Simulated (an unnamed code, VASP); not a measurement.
# Ti6H: VASP beside the unnamed code

The input INCAR:

```
PREC = Accurate
ENCUT = 520
EDIFF = 1E-6
ISMEAR = 0
SIGMA = 0.1
LREAL = False
LASPH = True
NELM = 80
ALGO = Normal
ISIF = 2
LWAVE = False
LCHARG = False
LDIPOL = True
IDIPOL = 3
DIPOL = 0.5 0.5 0.345
GGA = PE
NBANDS = 46
```

KPOINTS

```
Automatic mesh
0
Gamma
  9 6 1
```

Contents of POSCAR:

```
Ti6H
1.0
    2.8321726458      0.0000000000      0.0000000000
    0.0000000000      4.5795363026      0.0000000000
    0.0000000000      0.0000000000     23.5510893874
Ti H
6 1
Direct
    0.5000000000      0.0000000000      0.1698435233
    0.0000000000      0.5000000000      0.2259767339
    0.5000000000      0.0000000000      0.2821099444
    0.5000000000      0.5000000000      0.3394934593
    0.0000000000      0.0000000000      0.3940191404
    0.5000000000      0.5000000000      0.4480085492
    0.7500000000      0.7500000000      0.5528869248
```

Input for the unnamed code:

```yaml
crystal:
  lattice:
    - [2.8321726458, 0.0, 0.0]
    - [0.0, 4.5795363026, 0.0]
    - [0.0, 0.0, 23.5510893874]
  atoms:
    - { symbol: Ti, position: [0.5, 0.0, 0.1698435233] }
    - { symbol: Ti, position: [0.0, 0.5, 0.2259767339] }
    - { symbol: Ti, position: [0.5, 0.0, 0.2821099444] }
    - { symbol: Ti, position: [0.5, 0.5, 0.3394934593] }
    - { symbol: Ti, position: [0.0, 0.0, 0.3940191404] }
    - { symbol: Ti, position: [0.5, 0.5, 0.4480085492] }
    - { symbol: H, position: [0.75, 0.75, 0.5528869248] }
basis:
  ecutwfc: 420
kpoints:
  mp_grid: { grid: [9, 6, 1] }
hamiltonian:
  xc: pbe
scf:
  occupations: { method: gaussian, width: 0.1 }
output:
  forces: true
  eigenvalues: true
efield:
  axis: 3
  dipole_correction: true
  ramp_width: 0.04
```

Alike in both runs: task single point; functional PBE; k mesh 9 × 6 × 1; occupations gaussian, width 0.1 eV; no spin polarisation.

|  | VASP | unnamed code |
| --- | --- | --- |
| version | VASP 6.6.1 | unnamed code |
| potentials or method | VASP PAW PBE potentials, release 64 (Ti_sv, H) | scalar-relativistic, plane waves, PAW |
| plane-wave cutoff (eV) | 520 | 420 |
| valence electrons in the cell | 73 | 73 |

```tsv
	VASP	unnamed code	unnamed code less VASP
gap on the k mesh at the Fermi level (eV)	none	none	-
rms of the force components (eV/Å)	0.452	0.452	+0.0006
```

Atom by atom the forces differ by 0.004 eV/Å (rms over components). A gap of «none» marks a metal or a gap that the smearing closes.

How long it took:

|  | VASP | unnamed code |
| --- | --- | --- |
| wall time | not given | 28 s |
| run on | 1 core | 1 thread |
| processor | Intel Xeon 6975P-C (Granite Rapids) | Arm Neoverse V2 |
| launch command | `mpirun -np 1 vasp_std > vasp.out` | `dft run input.yaml --threads 1 --pin off --max-ram 3072MiB --backend cpu --events-out ev --progress --plain --runs-dir out` |

Each run was timed once on a shared host, so it is rough. A time includes anything else that the run computed. The unnamed code was a development build.
